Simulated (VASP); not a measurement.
# MgSe (F-43m) in VASP: notebook

MgSe is run at these levels: PBE; tasks: single point.

Program: VASP 6.6.1. These are calculated values, not measurements. Logs are shortened: lines on timing, memory, paths and dates and some standing lists are left out, and cuts for length are marked.

## 1. The cell of the first run

It takes space group F-43m (No. 216, cubic). The conventional cell has a = 5.745 Å, b = 5.745 Å, c = 5.745 Å, α = 90.00°, β = 90.00°, γ = 90.00°. Within 3.3 Å of Mg (site symmetry -43m) lie 4 Se at 2.49 Å. Within 3.3 Å of Se (site symmetry -43m) lie 4 Mg at 2.49 Å.

## 2. Single point, PBE (23.70 Å³/atom)

The input, INCAR:

```
SYSTEM = MgSe
ALGO = Normal ; EDIFF = 1E-6
ENCUT = 600 ; GGA = PE
GGA_COMPAT = .False. ; ISIF = 2
ISMEAR = 0 ; LASPH = .True.
LCHARG = .True. ; LELF = .True.
LREAL = .False. ; LVHAR = .True.
LWAVE = .False. ; NBANDS = 11
NELM = 120 ; PREC = Accurate
SIGMA = 0.02
```

The input, KPOINTS:

```
k-points
0
Gamma
  8 8 8
  0 0 0
```

The input, POSCAR:

```
MgSe
1.0
    0.0000000000      2.8724548883      2.8724548883
    2.8724548883      0.0000000000      2.8724548883
    2.8724548883      2.8724548883      0.0000000000
Mg Se
1 1
Direct
    0.0000000000      0.0000000000      0.0000000000
    0.2500000000      0.2500000000      0.2500000000
```

Potentials or basis: VASP PAW PBE potentials, release 64 (Mg, Se).

The run is started by

```bash
$ cat potpaw_PBE.64/Mg/POTCAR potpaw_PBE.64/Se/POTCAR > POTCAR
$ mpirun -np 1 vasp_std > vasp.out
```

OUTCAR:

```text
SYSTEM = MgSe
   EDIFF = 1E-6
   ENCUT = 600
   GGA = PE
   ISIF = 2
   ISMEAR = 0
   LASPH = .True.
   LREAL = .False.
   NELM = 120
   PREC = Accurate

 ion  position               nearest neighbor table
   1  0.000  0.000  0.000-   2 2.49   2 2.49   2 2.49   2 2.49
   2  0.250  0.250  0.250-   1 2.49   1 2.49   1 2.49   1 2.49

  LATTYP: Found a face centered cubic cell.
 ALAT       =     5.7449097766

  Lattice vectors:

 A1 = (   0.0000000000,   2.8724548883,   2.8724548883)
 A2 = (   2.8724548883,   0.0000000000,   2.8724548883)
 A3 = (   2.8724548883,   2.8724548883,   0.0000000000)

Analysis of symmetry for initial positions (statically):
=====================================================================
 Subroutine PRICEL returns:
 Original cell was already a primitive cell.

 Routine SETGRP: Setting up the symmetry group for a
 face centered cubic supercell.

 Subroutine GETGRP returns: Found 24 space group operations
 (whereof 24 operations were pure point group operations)
 out of a pool of 48 trial point group operations.

The static configuration has the point symmetry T_d .

Analysis of symmetry for dynamics (positions and initial velocities):
=====================================================================
 Subroutine PRICEL returns:
 Original cell was already a primitive cell.

 Routine SETGRP: Setting up the symmetry group for a
 face centered cubic supercell.

 Subroutine GETGRP returns: Found 24 space group operations
 (whereof 24 operations were pure point group operations)
 out of a pool of 48 trial point group operations.

The dynamic configuration has the point symmetry T_d .

 Subroutine INISYM returns: Found 24 space group operations
 (whereof 24 operations are pure point group operations),
 and found     1 'primitive' translations

----------------------------------------------------------------------------------------

                                     Primitive cell

  volume of cell :      47.4012

  direct lattice vectors                    reciprocal lattice vectors
     0.000000000  2.872454888  2.872454888    -0.174067137  0.174067137  0.174067137
     2.872454888  0.000000000  2.872454888     0.174067137 -0.174067137  0.174067137
     2.872454888  2.872454888  0.000000000     0.174067137  0.174067137 -0.174067137

  length of vectors
     4.062264660  4.062264660  4.062264660     0.301493126  0.301493126  0.301493126

  position of ions in fractional coordinates (direct lattice)
     0.000000000  0.000000000  0.000000000
     0.250000000  0.250000000  0.250000000

  ion indices of the primitive-cell ions
   primitive index   ion index
                 1           1
                 2           2

----------------------------------------------------------------------------------------

 KPOINTS: k-points

Automatic generation of k-mesh.
 Grid dimensions read from file:
 generate k-points for:    8    8    8

 Generating k-lattice:

  Cartesian coordinates                     Fractional coordinates (reciprocal lattice)
    -0.021758392  0.021758392  0.021758392     0.125000000  0.000000000  0.000000000
     0.021758392 -0.021758392  0.021758392     0.000000000  0.125000000  0.000000000
     0.021758392  0.021758392 -0.021758392     0.000000000  0.000000000  0.125000000

  Length of vectors
     0.037686641  0.037686641  0.037686641

  Shift w.r.t. Gamma in fractional coordinates (k-lattice)
     0.000000000  0.000000000  0.000000000

 Subroutine IBZKPT returns following result:
 ===========================================

 Found     29 irreducible k-points:

 Following reciprocal coordinates:
            Coordinates               Weight
  0.000000  0.000000  0.000000      1.000000
  0.125000  0.000000  0.000000      8.000000
  0.250000  0.000000  0.000000      8.000000
  0.375000  0.000000  0.000000      8.000000
  0.500000  0.000000  0.000000      4.000000
  0.125000  0.125000  0.000000      6.000000
[... 16 lines left out ...]
  0.500000  0.250000  0.125000     48.000000
 -0.375000  0.250000  0.125000     24.000000
 [... further k-points ...]
   k-points           NKPTS =     29   k-points in BZ     NKDIM =     29   number of bands    NBANDS=     11
   number of dos      NEDOS =    301   number of ions     NIONS =      2
   total plane-waves  NPLWV =  32768
   dimension x,y,z NGX =    32 NGY =   32 NGZ =   32
   dimension x,y,z NGXF=    64 NGYF=   64 NGZF=   64
   ions per type =               1   1
   NGX,Y,Z   is equivalent  to a cutoff of  13.10, 13.10, 13.10 a.u.
   NGXF,Y,Z  is equivalent  to a cutoff of  26.19, 26.19, 26.19 a.u.
 SYSTEM =  MgSe
   PREC   = accura    normal or accurate (medium, high low for compatibility)
   ISTART =      0    job   : 0-new  1-cont  2-samecut
   ICHARG =      2    charge: 1-file 2-atom 10-const
   ISPIN  =      1    spin polarized calculation?
   LNONCOLLINEAR =      F non collinear calculations
   LSORBIT =      F    spin-orbit coupling
   LASPH  =      T    aspherical Exc in radial PAW
   ENCUT  =  600.0 eV  44.10 Ry    6.64 a.u.   8.11  8.11  8.11*2*pi/ulx,y,z
   NELM   =    120;   NELMIN=  2; NELMDL= -5     # of ELM steps
   EDIFF  = 0.1E-05   stopping-criterion for ELM
   LREAL  =      F    real-space projection
   EDIFFG = 0.1E-04   stopping-criterion for IOM
   NSW    =      0    number of steps for IOM
   IBRION =     -1    ionic relax: 0-MD 1-quasi-New 2-CG
   NFREE  =      0    steps in history (QN), initial steepest desc. (CG)
   ISIF   =      2    stress and relaxation
   ISYM   =      2    0-nonsym 1-usesym 2-fastsym
   POTIM  = 0.5000    time-step for ionic-motion
   TEBEG  =    0.0;   TEEND  =   0.0 temperature during run
   PSTRESS=    0.0 pullay stress
   NELECT =       8.0000    total number of electrons
   NUPDOWN=      -1.0000    fix difference up-down
   EMIN   =  10.00;   EMAX   =-10.00  energy-range for DOS
   EFERMI =   0.00;   METHOD = LEGACY
   ISMEAR =     0;   SIGMA  =   0.02  broadening in eV -4-tet -1-fermi 0-gaus
   EFERMI_NEDOS =   21; number of points for ismear=-14 and -15
   IALGO  =     38    algorithm
   IMIX   =      4    mixing-type and parameters
     AMIX     =   0.40;   BMIX     =  1.00
     AMIX_MAG =   1.60;   BMIX_MAG =  1.00
  volume/ion in A,a.u.               =      23.70       159.94
  Fermi-wavevector in a.u.,A,eV,Ry     =   0.904708  1.709650 11.136314  0.818496
  Thomas-Fermi vector in A             =   2.028187
   LORBIT       =      0    0 simple, 1 ext, 2 COOP (PROOUT), +10 PAW based schemes
   GGA     = PE    functional components
   LHFCALC =     F    Hartree Fock is set to
   AEXX    =    0.0000 exact exchange contribution
   IVDW    =     0    specifies the selected vdW correction
   LEPSILON=     F    determine dielectric tensor
   LRPA    =     F    only Hartree local field effects (RPA)
 non-spin polarized calculation
 Gauss-broadening in eV      SIGMA  =   0.02
  energy-cutoff  :      600.00
  volume of cell :       47.40
 maximum number of plane-waves:      1604
   NGX = 17   NGY = 17   NGZ = 17

 number of electron       8.0000001 magnetization

 Free energy of the ion-electron system (eV)
  ---------------------------------------------------
  ext. energy  EPLUGINS =         0.00000000
  ---------------------------------------------------
  free energy    TOTEN  =        -7.38619093 eV

  energy without entropy =       -7.38619093  energy(sigma->0) =       -7.38619093

 E-fermi :   1.4095     XC(G=0):  -8.5818

 val. band max:        1.3127629005   @ k =   0.0000   0.0000   0.0000
 cond. band min:       4.4230862292   @ k =   0.0000   0.0000   0.0000
 fundamental gap:      3.1103233287
 Fermi energy:         1.4095482803

 k-point     1 :       0.0000    0.0000    0.0000
  band No.  band energies     occupation
      1     -10.6468      2.00000
      2       1.3128      2.00000
      3       1.3128      2.00000
      4       1.3128      2.00000
      5       4.4231      0.00000
      6       8.6900      0.00000
      7       8.6900      0.00000
      8       8.6900      0.00000
      9      11.8545      0.00000
     10      11.8545      0.00000
     11      13.6906      0.00000

 k-point     2 :       0.1250    0.0000    0.0000
  band No.  band energies     occupation
      1     -10.5565      2.00000
      2       0.4774      2.00000
      3       1.2453      2.00000
      4       1.2453      2.00000
      5       5.1862      0.00000
      6       8.5601      0.00000
      7       8.8835      0.00000
      8       8.8835      0.00000
      9      11.2742      0.00000
     10      11.2742      0.00000
     11      13.4188      0.00000

 k-point     3 :       0.2500    0.0000    0.0000
  band No.  band energies     occupation
      1     -10.3221      2.00000
      2      -0.8620      2.00000
      3       1.0949      2.00000
      4       1.0949      2.00000
      5       5.9349      0.00000
      6       8.9245      0.00000
      7       8.9298      0.00000
      8       8.9298      0.00000
      9      11.3006      0.00000
     10      11.3006      0.00000
     11      12.5879      0.00000

 k-point     4 :       0.3750    0.0000    0.0000
  band No.  band energies     occupation
      1     -10.0587      2.00000
      2      -1.8891      2.00000
      3       0.9592      2.00000
      4       0.9592      2.00000
      5       5.9465      0.00000
      6       8.5603      0.00000
      7       8.5603      0.00000
      8       9.7083      0.00000
      9      12.6904      0.00000
     10      12.6904      0.00000
     11      12.7673      0.00000
[... 239 lines left out ...]
 k-point    22 :       0.3750    0.2500    0.1250
  band No.  band energies     occupation
      1     -10.1397      2.00000
      2      -1.0910      2.00000
      3       0.2740      2.00000
      4       0.8413      2.00000
      5       6.7618      0.00000
      6       7.7777      0.00000
      7       8.4283      0.00000
      8      10.1250      0.00000
      9      10.7384      0.00000
     10      13.4318      0.00000
     11      15.1060      0.00000

 k-point    23 :       0.5000    0.2500    0.1250
  band No.  band energies     occupation
      1      -9.9202      2.00000
      2      -1.6564      2.00000
      3      -0.1340      2.00000
      4       0.6255      2.00000
      5       6.9002      0.00000
      6       7.6685      0.00000
      7       8.9259      0.00000
      8      10.0279      0.00000
      9      11.9304      0.00000
     10      14.1640      0.00000
     11      15.0784      0.00000

 k-point    24 :      -0.3750    0.2500    0.1250
  band No.  band energies     occupation
      1      -9.8222      2.00000
      2      -1.9004      2.00000
      3      -0.2527      2.00000
      4       0.5114      2.00000
      5       6.9324      0.00000
      6       7.3946      0.00000
      7       9.7998      0.00000
      8      10.0895      0.00000
      9      12.1069      0.00000
     10      13.7242      0.00000
     11      15.4562      0.00000

 [... further k-points ...]
[... 5 lines left out ...]
  --------------------------------------------------------------------------------------
  -------------------------------------------------------------------------------------
  Total        2.2071087      2.2071087      2.2071087      0.0000000     -0.0000000      0.0000000
  in kB       74.6010031     74.6010031     74.6010031      0.0000000     -0.0000000      0.0000000
  external PRESSURE =      74.6010031 kB  Pullay stress =       0.0000000 kB

 VOLUME and BASIS-vectors are now :
 -----------------------------------------------------------------------------
  energy-cutoff  :      600.00
  volume of cell :       47.40
      direct lattice vectors                 reciprocal lattice vectors
     0.000000000  2.872454888  2.872454888    -0.174067137  0.174067137  0.174067137
     2.872454888  0.000000000  2.872454888     0.174067137 -0.174067137  0.174067137
     2.872454888  2.872454888  0.000000000     0.174067137  0.174067137 -0.174067137

 POSITION                                       TOTAL-FORCE (eV/Angst)
 -----------------------------------------------------------------------------------
      0.00000      0.00000      0.00000         0.000000      0.000000      0.000000
      1.43623      1.43623      1.43623        -0.000000     -0.000000     -0.000000
 -----------------------------------------------------------------------------------
    total drift:                                0.000000      0.000000      0.000000

  FREE ENERGIE OF THE ION-ELECTRON SYSTEM (eV)
  ---------------------------------------------------
  free  energy   TOTEN  =        -7.3861909340 eV

  energy  without entropy=       -7.3861909340  energy(sigma->0) =       -7.38619093
```

It took 7.4 s on 1 thread of AMD EPYC 9R45 (Zen 5), shared host; peak memory 0.15 GiB.

Results:

```
Free energy            : -7.3862 eV
Pressure               : 7.5 GPa
Band gap on the k mesh : 3.11 eV
```

Caveat: the cell stands under pressure. A k mesh can miss the band edges.

## 3. Single point, PBE (25.32 Å³/atom)

This run uses another cell than the first one, of 25.32 Å³/atom.

The input, INCAR:

```
SYSTEM = MgSe
PREC = Accurate ; ENCUT = 600
EDIFF = 1E-6 ; ISMEAR = 0
SIGMA = 0.02 ; LREAL = .FALSE.
LASPH = .TRUE. ; NELM = 120
ALGO = Normal ; ISIF = 2
LWAVE = .FALSE. ; LCHARG = .FALSE.
GGA = PE ; NBANDS = 11
GGA_COMPAT = .FALSE.
```

The input, KPOINTS:

```
Automatic mesh
0
G
  8 8 8
  0 0 0
```

The input, POSCAR:

```
MgSe
1.0
    0.0000000000      2.9363080157      2.9363080157
    2.9363080157      0.0000000000      2.9363080157
    2.9363080157      2.9363080157      0.0000000000
Mg Se
1 1
Direct
    0.0000000000      0.0000000000      0.0000000000
    0.2500000000      0.2500000000      0.2500000000
```

Potentials or basis: VASP PAW PBE potentials, release 64 (Mg, Se).

The run is started by

```bash
$ cat potpaw_PBE.64/Mg/POTCAR potpaw_PBE.64/Se/POTCAR > POTCAR
$ mpirun -np 1 vasp_std > vasp.out
```

Run time: 10 s. Hardware: 1 thread of AMD EPYC 9R45 (Zen 5), shared host; peak memory 0.18 GiB.

Results (log left out):

```yaml
Free_energy: -7.4906 eV
Pressure: 3.1 GPa
Band_gap_on_the_k_mesh: 2.81 eV
```

Levels at points of the mesh, in eV from the valence-band top:
```csv
k point,band 1,band 2,band 3,band 4,band 5,band 6,band 7,band 8
"(0.00, 0.00, 0.00)",-11.72,0.00,0.00,0.00,2.81,7.21,7.21,7.21
"(0.50, 0.00, 0.00)",-11.12,-3.34,-0.38,-0.38,4.35,6.99,6.99,8.33
"(0.50, 0.50, 0.00)",-10.92,-3.05,-1.16,-1.16,3.40,4.94,11.07,11.55
```

Caveat: the cell stands under pressure.

[end of part 1 of 2]
